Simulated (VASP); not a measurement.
Input of a VASP 6.6.1 run:

File INCAR:

```
SYSTEM = GaBiSe4
PREC = Accurate
ENCUT = 500
EDIFF = 1E-7
ISMEAR = 0
SIGMA = 0.15
LREAL = .False.
LASPH = .True.
NELM = 120
ALGO = Normal
ISIF = 3
LWAVE = .False.
LCHARG = .False.
GGA = PE
IBRION = 2
NSW = 36
EDIFFG = -0.08
GGA_COMPAT = .False.
NELMIN = 4
```

The input KPOINTS:

```
Automatic mesh
0
Gamma
  3 3 3
  0 0 0
```

Contents of POSCAR:

```
GaBiSe4
1.0
    0.0000000000      4.2265970000      4.2265970000
    4.2265970000      0.0000000000      4.2265970000
    4.2265970000      4.2265970000      0.0000000000
Ga Bi Se
1 1 4
Direct
    0.7500000000      0.7500000000      0.7500000000
    0.0000000000      0.0000000000      0.0000000000
    0.8735120000      0.3754960000      0.3754960000
    0.3754960000      0.3754960000      0.3754960000
    0.3754960000      0.8735120000      0.3754960000
    0.3754960000      0.3754960000      0.8735120000
```

Potentials or basis: VASP PAW PBE potentials, release 64 (Ga_d, Bi_d, Se).

Command:

```sh
$ cat potpaw_PBE.64/Ga_d/POTCAR potpaw_PBE.64/Bi_d/POTCAR potpaw_PBE.64/Se/POTCAR > POTCAR
$ mpirun -np 1 vasp_std > vasp.out
```

Predict the space group after relaxing (to 0.1 Å).

F-43m (No. 216).

What does it give for the relaxed volume?

23.80 Å³/atom.

Step by step:
```csv
step,energy change (eV),largest force (eV/Å),pressure (GPa),volume (Å³)
1,0.0000,0.2535,-2.57,151.01
2,-0.0772,0.2320,0.32,142.36
3,-0.0773,0.2331,0.22,142.61
4,-0.0880,0.2075,0.22,142.66
5,-0.1103,0.0764,0.27,142.82
```

Caveat: the k points lie up to 0.44 Å⁻¹ apart in the final cell, too coarse for converged energies and pressures of a metal; the relaxation stopped at a loose force limit of 0.08 eV/Å, so its end isn't a converged minimum.

Timing: the PBE cell relaxation behind this (6 atoms in its input) needed 3.4 min on one MPI rank of Intel Xeon 8481C. The host was shared with other jobs.
